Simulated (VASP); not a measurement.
# TePt (P6_3/mmc) in VASP: notebook, part 2 of 2

VASP 6.6.1. Earlier steps stand in the parts before.

### 3 Single point, r2SCAN (strain +0.1312 x Voigt [1, 1, 0, 0, 0, 0])

POSCAR reads:

```
TePt
1.0
    4.6503629870      0.0000000000      0.0000000000
   -2.3251814935      4.0273324836      0.0000000000
    0.0000000000      0.0000000000      5.4460000000
Te Pt
2 2
Direct
    0.3333333333      0.6666666667      0.2500000000
    0.6666666667      0.3333333333      0.7500000000
    0.0000000000      0.0000000000      0.0000000000
    0.0000000000      0.0000000000      0.5000000000
```

INCAR.step1 reads:

```
  PREC = Accurate
  ENCUT = 520
  ISMEAR = 0
  SIGMA = 0.15
  LREAL = False
  LASPH = True
  NELM = 80
  NBANDS = 24
  GGA = PE
  ALGO = Normal
  EDIFF = 1E-4
  LWAVE = True
  LCHARG = False
```

INCAR.step2 reads:

```
  PREC = Accurate
  ENCUT = 520
  EDIFF = 1E-7
  ISMEAR = 0
  SIGMA = 0.15
  LREAL = False
  LASPH = True
  NELM = 80
  ALGO = Normal
  ISIF = 2
  LWAVE = False
  LCHARG = True
  METAGGA = R2SCAN
  LMIXTAU = True
  LELF = True
  LVHAR = True
  NBANDS = 24
  ISTART = 1
```

KPOINTS reads:

```
Automatic mesh
0
Gamma
  12 12 10
```

Potentials or basis: VASP PAW PBE potentials, release 64 (Te, Pt).

Command:

```sh
> cat potpaw_PBE.64/Te/POTCAR potpaw_PBE.64/Pt/POTCAR > POTCAR
> cp INCAR.step1 INCAR
> mpirun -np 1 vasp_std > vasp.out
> cp INCAR.step2 INCAR
> mpirun -np 1 vasp_std > vasp.out
```

OUTCAR:

```text
PREC = Accurate
   ENCUT = 520
   EDIFF = 1E-7
   ISMEAR = 0
   LREAL = False
   LASPH = True
   NELM = 80
   ISIF = 2
   METAGGA = R2SCAN
   ISTART = 1

 ion  position               nearest neighbor table
   1  0.333  0.667  0.250-   3 3.01   4 3.01   3 3.01   4 3.01   3 3.01   4 3.01
   2  0.667  0.333  0.750-   3 3.01   4 3.01   3 3.01   4 3.01   3 3.01   4 3.01
   3  0.000  0.000  0.000-   4 2.72   4 2.72   1 3.01   2 3.01   2 3.01   1 3.01   2 3.01   1 3.01

   4  0.000  0.000  0.500-   3 2.72   3 2.72   1 3.01   2 3.01   2 3.01   1 3.01   2 3.01   1 3.01

  LATTYP: Found a hexagonal cell.
 ALAT       =     4.6503629870
 C/A-ratio  =     1.1710913783

  Lattice vectors:

 A1 = (   4.6503629870,   0.0000000000,   0.0000000000)
 A2 = (  -2.3251814935,   4.0273324836,   0.0000000000)
 A3 = (   0.0000000000,   0.0000000000,   5.4460000000)

Analysis of symmetry for initial positions (statically):
=====================================================================
 Subroutine PRICEL returns:
 Original cell was already a primitive cell.

 Routine SETGRP: Setting up the symmetry group for a
 hexagonal supercell.

 Subroutine GETGRP returns: Found 24 space group operations
 (whereof 12 operations were pure point group operations)
 out of a pool of 24 trial point group operations.

The static configuration has the point symmetry D_3d.
 The point group associated with its full space group is D_6h.

Analysis of symmetry for dynamics (positions and initial velocities):
=====================================================================
 Subroutine PRICEL returns:
 Original cell was already a primitive cell.

 Routine SETGRP: Setting up the symmetry group for a
 hexagonal supercell.
[... 124 lines left out ...]
   EFERMI =   0.00;   METHOD = LEGACY
   ISMEAR =     0;   SIGMA  =   0.15  broadening in eV -4-tet -1-fermi 0-gaus
   EFERMI_NEDOS =   21; number of points for ismear=-14 and -15
   IALGO  =     38    algorithm
   IMIX   =      4    mixing-type and parameters
     AMIX     =   0.40;   BMIX     =  1.00
     AMIX_MAG =   1.60;   BMIX_MAG =  1.00
  volume/ion in A,a.u.               =      25.50       172.08
  Fermi-wavevector in a.u.,A,eV,Ry     =   1.112408  2.102147 16.836555  1.237452
  Thomas-Fermi vector in A             =   2.248982
   LORBIT       =      0    0 simple, 1 ext, 2 COOP (PROOUT), +10 PAW based schemes
   METAGGA = R2SCAN    functional components
   LHFCALC =     F    Hartree Fock is set to
   AEXX    =    0.0000 exact exchange contribution
   IVDW    =     0    specifies the selected vdW correction
   LEPSILON=     F    determine dielectric tensor
   LRPA    =     F    only Hartree local field effects (RPA)
 non-spin polarized calculation
 Gauss-broadening in eV      SIGMA  =   0.15
  energy-cutoff  :      520.00
  volume of cell :      102.00
 maximum number of plane-waves:      2780
 NGX is ok and might be reduce to    36

 number of electron      31.9999996 magnetization

 Free energy of the ion-electron system (eV)
  ---------------------------------------------------
  ext. energy  EPLUGINS =         0.00000000
  ---------------------------------------------------
  free energy    TOTEN  =      -153.71074556 eV

  energy without entropy =     -153.67612373  energy(sigma->0) =     -153.69343465

 E-fermi :   6.8148     XC(G=0): -11.0023

 val. band max:        6.8117483578   @ k =   0.3333   0.0833   0.3000
 cond. band min:       6.8151244390   @ k =   0.1667   0.1667   0.0000
 fundamental gap:      0.0033760812
 Fermi energy:         6.8147735678

 k-point     1 :       0.0000    0.0000    0.0000
  band No.  band energies     occupation
      1      -6.3114      2.00000
      2      -4.0734      2.00000
      3       1.1777      2.00000
      4       1.5870      2.00000
      5       1.5870      2.00000
      6       1.7274      2.00000
[... 637 lines left out ...]
     23      13.3958      0.00000
     24      13.9810      0.00000

 [... further k-points ...]

------------------------ aborting loop because EDIFF is reached ----------------------------------------

  FORCE on cell =-STRESS in cart. coord.  units (eV):
  Direction    XX          YY          ZZ          XY          YZ          ZX
  --------------------------------------------------------------------------------------
  -------------------------------------------------------------------------------------
  Total       -9.8652489     -9.8652489     -3.2080535      0.0000000      0.0000000      0.0000000
  in kB     -154.9660820   -154.9660820    -50.3929990      0.0000000      0.0000000      0.0000000
  external PRESSURE =    -120.1083877 kB  Pullay stress =       0.0000000 kB

 VOLUME and BASIS-vectors are now :
 -----------------------------------------------------------------------------
  energy-cutoff  :      520.00
  volume of cell :      102.00
      direct lattice vectors                 reciprocal lattice vectors
     4.650362987  0.000000000  0.000000000     0.215036977  0.124151657  0.000000000
    -2.325181494  4.027332484  0.000000000     0.000000000  0.248303313  0.000000000
     0.000000000  0.000000000  5.446000000     0.000000000  0.000000000  0.183621006

 POSITION                                       TOTAL-FORCE (eV/Angst)
 -----------------------------------------------------------------------------------
     -0.00000      2.68489      1.36150         0.000000     -0.000000      0.000000
      2.32518      1.34244      4.08450        -0.000000      0.000000      0.000000
      0.00000      0.00000      0.00000        -0.000000      0.000000      0.000000
      0.00000      0.00000      2.72300         0.000000      0.000000      0.000000
 -----------------------------------------------------------------------------------
    total drift:                               -0.000000      0.000000     -0.000000

  FREE ENERGIE OF THE ION-ELECTRON SYSTEM (eV)
  ---------------------------------------------------
  free  energy   TOTEN  =      -153.7107455603 eV

  energy  without entropy=     -153.6761237305  energy(sigma->0) =     -153.69343465
```

OUTCAR.step1:

```text
PREC = Accurate
   ENCUT = 520
   ISMEAR = 0
   LREAL = False
   LASPH = True
[... 880 lines left out ...]
     -0.00000      2.68489      1.36150         0.000000      0.000000      0.000000
      2.32518      1.34244      4.08450        -0.000000     -0.000000      0.000000
      0.00000      0.00000      0.00000        -0.000000      0.000000      0.000000
      0.00000      0.00000      2.72300        -0.000000      0.000000      0.000000
 -----------------------------------------------------------------------------------
    total drift:                               -0.000000      0.000000     -0.000000

  FREE ENERGIE OF THE ION-ELECTRON SYSTEM (eV)
  ---------------------------------------------------
  free  energy   TOTEN  =       -18.5784968465 eV

  energy  without entropy=      -18.5424169223  energy(sigma->0) =      -18.56045688
```

It took 7.6 min on 1 thread of Intel Xeon 6975P-C (Granite Rapids), shared host; peak memory 0.42 GiB.

What came out:

| Quantity | Value |
| --- | --- |
| Free energy | -153.7107 eV |
| Pressure | -12.0 GPa |
| Band gap on the k mesh | zero (bands 16 and 17 overlap by 1.54 eV) |

Caveat: the cell differs from its parent crystal (strain +0.1312 x Voigt [1, 1, 0, 0, 0, 0]); the stress differs along the axes, from -15 to -5 GPa; the PAW data sets were made with another functional, which shifts forces and pressure a little; spin-orbit coupling is left out, which moves the levels of the heavy elements.
